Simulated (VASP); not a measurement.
Here is a VASP 6.6.1 calculation.

INCAR

```
PREC     = Accurate       # precision mode
ENCUT    = 520            # plane-wave cutoff, eV
EDIFF    = 1E-6           # SCF threshold, eV
ISMEAR   = 0              # smearing method
SIGMA    = 0.1            # smearing width, eV
LREAL    = F              # projectors in reciprocal space
LASPH    = T              # aspherical terms in the spheres
NELM     = 150            # most SCF steps
ALGO     = Normal         # electronic algorithm
ISIF     = 2              # what is computed and relaxed
LWAVE    = F              # write WAVECAR
LCHARG   = T              # write CHGCAR
ISPIN    = 2              # spin polarisation
MAGMOM   = 1 1.02 1.02 0 0 # initial moments
LORBIT   = 11             # projections on sites
LMAXMIX  = 4              # l up to which the mixer works
GGA      = PE             # functional
LELF     = T              # ELF
LVHAR    = T            
NBANDS   = 34             # bands
```

Contents of KPOINTS:

```
Automatic mesh
0
Gamma
  6 6 4
```

File POSCAR:

```
Ni3F2
1.0
    2.7385978244      0.0000000000      0.0000000000
   -1.3692989122      2.3716952867      0.0000000000
    0.0000000000      0.0000000000      9.4038665225
Ni F
3 2
Direct
    0.0000000000      0.0000000000      0.0000000000
    0.3333333333      0.6666666667      0.5948266275
    0.6666666667      0.3333333333      0.4051733725
    0.3333333333      0.6666666667      0.1361481344
    0.6666666667      0.3333333333      0.8638518656
```

Potentials or basis: VASP PAW PBE potentials, release 64 (Ni, F).

The run is started by

```sh
$ cat potpaw_PBE.64/Ni/POTCAR potpaw_PBE.64/F/POTCAR > POTCAR
$ mpirun -np 1 vasp_std > vasp.out
```

Problem. Predict the largest force.

Solution. 0.059 eV/Å.

Problem. What does it give for the pressure?

Solution. 0.1 GPa.

Problem. Predict the site moments.

Solution. Ni +1.48, +0.71 (each value once); F +0.13 μB.

Forces on the atoms (eV/Å):
```
Ni   0.000  0.000  0.000
Ni   0.000  0.000  0.001
Ni   0.000  0.000 -0.001
F    0.000  0.000  0.059
F    0.000  0.000 -0.059
```

Caveat: the k points lie up to 0.44 Å⁻¹ apart.

Time and hardware: the PBE single point behind this (5 atoms in its input) took 3.4 min of wall time on one MPI rank of Intel Xeon 6975P-C (Granite Rapids). The host was shared with other jobs.
